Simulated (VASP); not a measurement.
Wanted: the native input for a VASP 6.6.1 run.

* Task: single point
* Functional: PBEsol
* Potentials or basis: VASP PAW PBE potentials, release 64 (Mo_sv)
* Cutoff: 400 eV
* k mesh: 14 × 14 × 1
* Occupations: methfessel-paxton, width 0.1 eV
* Spin: no spin polarisation
* Dipole correction: yes
* Further INCAR settings: ALGO = Normal; EDIFF = 1e-06; NBANDS = 36; NELMDL = -8

The structure of Mo lies in POSCAR:

```
Mo
1.0
    2.7101784934      0.0000000044      0.0000000000
   -0.9033928603      2.5551807776      0.0000000000
    0.0000000000      0.0000000000     28.0817009941
Mo
4
Direct
    0.0000000000      0.0000000000      0.2136622707
    0.4996557216      0.5003442784      0.2885940570
   -0.0007431916      0.0007431916      0.3678459867
    0.4994031340      0.5005968660      0.4466544353
```

One way to write it, as run:

INCAR

```
PREC = Accurate
ENCUT = 400
EDIFF = 1E-6
ISMEAR = 1
SIGMA = 0.1
LREAL = F
LASPH = T
NELM = 120
ALGO = Normal
ISIF = 2
LWAVE = F
LCHARG = F
LDIPOL = T
IDIPOL = 3
DIPOL = 0.5 0.5 0.329
GGA = PS
NBANDS = 36
GGA_COMPAT = F
NELMDL = -8
```

KPOINTS

```
Automatic mesh
0
Gamma
  14 14 1
```

Potentials or basis: VASP PAW PBE potentials, release 64 (Mo_sv).

Launch:

```console
$ cat potpaw_PBE.64/Mo_sv/POTCAR > POTCAR
$ mpirun -np 1 vasp_std > vasp.out
```

Results of the run:

```
Largest force          : 0.565 eV/Å
Band gap on the k mesh : zero (bands 28 and 29 overlap by 1.86 eV)
```

Caveat: the PAW data sets were made with another functional, which shifts forces and pressure a little.

Run time: 8.4 min on 1 thread of Intel Xeon 8481C, on a shared host, peak memory 0.35 GiB.
